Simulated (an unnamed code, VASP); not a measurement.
## Si7Ge: VASP beside the unnamed code

```xyz
16
Lattice="0.0000 -5.4592 0.0000 0.0000 0.0000 -5.4592 10.7684 0.0000 0.0000" Properties=species:S:1:pos:R:3 pbc="T T T"
Si    7.5276   -4.0802   -4.0802
Si    2.0685   -4.0802   -4.0802
Si    6.1487   -2.7296   -2.7296
Si    0.6895   -2.7296   -2.7296
Si    8.8783   -2.7296   -5.4592
Si    3.4191   -2.7296   -5.4592
Si    8.8783   -5.4592   -2.7296
Si    3.4191   -5.4592   -2.7296
Si   10.2289   -4.0802   -1.3790
Si    4.7697   -4.0802   -1.3790
Si   10.2289   -1.3790   -4.0802
Si    4.7697   -1.3790   -4.0802
Si    7.5276   -1.3790   -1.3790
Si    2.0685   -1.3790   -1.3790
Ge    6.1487   -5.4592   -5.4592
Ge    0.6895   -5.4592   -5.4592
```

Alike in both runs: task single point; functional PBEsol; k mesh 6 × 6 × 3; occupations gaussian, width 0.03 eV; no spin polarisation.

|  | VASP | unnamed code |
| --- | --- | --- |
| version | VASP 6.6.1 | unnamed code |
| potentials or method | VASP PAW PBE potentials, release 64 (Si, Ge_d) | scalar-relativistic, plane waves, PAW |
| plane-wave cutoff (eV) | 520 | 420 |
| valence electrons in the cell | 84 | 84 |

VASP gave:

| Property | Result |
| --- | --- |
| gap on the k mesh at the Fermi level (eV) | 0.21 |
| least direct gap on the mesh (eV) | 0.21 |
| pressure (GPa) | 1.5 |
| traceless stress, the component that is largest in VASP (GPa) | -0.92 |
| rms of the force components (eV/Å) | 0.341 |

Task: What did the unnamed code give for the same quantities?

Result: gap on the k mesh at the Fermi level (eV): 0.21; least direct gap on the mesh (eV): 0.21; pressure (GPa): 1.4; traceless stress, the component that is largest in VASP (GPa): -0.93; rms of the force components (eV/Å): 0.342.

VASP's potentials were made for PBE, not for PBEsol. Atom by atom the forces differ by 0.004 eV/Å (rms over components). With one functional, cell and mesh, what is left measures potentials, basis and numerics.

Run times:

- unnamed code: 20 s of wall time on 2 threads of an Intel Xeon Platinum 8175M (Skylake/Cascade Lake), started by `dft run input.yaml --threads 2 --pin off --max-ram 5120MiB --backend cpu --events-out ev --progress --plain --runs-dir out`.

Each time is that of a single run on a shared host, so it is rough. A time includes anything else that the run computed. The unnamed code was a development build.
